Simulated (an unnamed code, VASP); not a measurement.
One calculation of Yb, two programs

Contents of INCAR:

```
SYSTEM = Yb
PREC = Accurate
ENCUT = 520
EDIFF = 1E-7
ISMEAR = -1
SIGMA = 0.1
LREAL = .FALSE.
LASPH = .TRUE.
NELM = 80
ALGO = Normal
ISIF = 2
LWAVE = .FALSE.
LCHARG = .FALSE.
GGA = PS
NBANDS = 31
```

File KPOINTS:

```
Automatic mesh
0
G
  12 12 6
  0 0 0
```

The input POSCAR:

```
Yb
1.0
    3.5682022951      0.0000000000      0.0000000000
   -1.7841011475      3.0901538334      0.0000000000
    0.0000000000      0.0000000000      5.8542939755
Yb
2
Direct
    0.3333333333      0.6666666667      0.2500000000
    0.6666666667      0.3333333333      0.7500000000
```

Input for the unnamed code:

```yaml
crystal:
  lattice:
    - [3.5682022951, 0.0, 0.0]
    - [-1.7841011475, 3.0901538334, 0.0]
    - [0.0, 0.0, 5.8542939755]
  atoms:
    - { symbol: Yb, position: [0.3333333333, 0.6666666667, 0.25] }
    - { symbol: Yb, position: [0.6666666667, 0.3333333333, 0.75] }
hamiltonian:
  xc: pbesol
  pseudopotentials:
    kind: paw
    paw:
      Yb: "pseudopotentials/Yb.paw"
basis:
  ecutwfc: 420
  fft_grid_basis: typed
kpoints:
  mp_grid: { grid: [12, 12, 6], shift: [0, 0, 0] }
magnetization:
  spin_polarized: false
scf:
  occupations: { method: fermi_dirac, width: 0.1 }
  lower_state_search: "off"
output:
  stress: true
```

Alike in both runs: task single point; functional PBEsol; k mesh 12 × 12 × 6; occupations fermi-dirac, width 0.1 eV; no spin polarisation.

|  | VASP | unnamed code |
| --- | --- | --- |
| version | VASP 6.6.1 | unnamed code |
| potentials or method | VASP PAW PBE potentials, release 64 (Yb) | plane waves (420 eV) with PAW, scalar-relativistic |
| plane-wave cutoff (eV) | 520 | 420 |
| valence electrons in the cell | 48 | 48 |

The unnamed code gave:

```
pressure (GPa) : 0.0
```

Problem. Which values does VASP return?

Solution. Pressure (GPa): -0.4.

VASP's potentials were made for PBE, not for PBEsol, and the unnamed code warns of the same on its side.

Neither program's run includes spin-orbit coupling.

Cost of the runs:

|  | unnamed code | VASP |
| --- | --- | --- |
| wall time | 6.3 s | not given |
| run on | 2 threads | 1 core |
| processor | Arm Neoverse V1 | Intel Xeon 8259CL |
| launch command | not recorded | `mpirun -np 1 vasp_std > vasp.out` |

Each time is that of a single run on a shared host, so it is rough. A run may also have computed things that aren't shown. The unnamed code was a development build. These times show the scale of the cost.
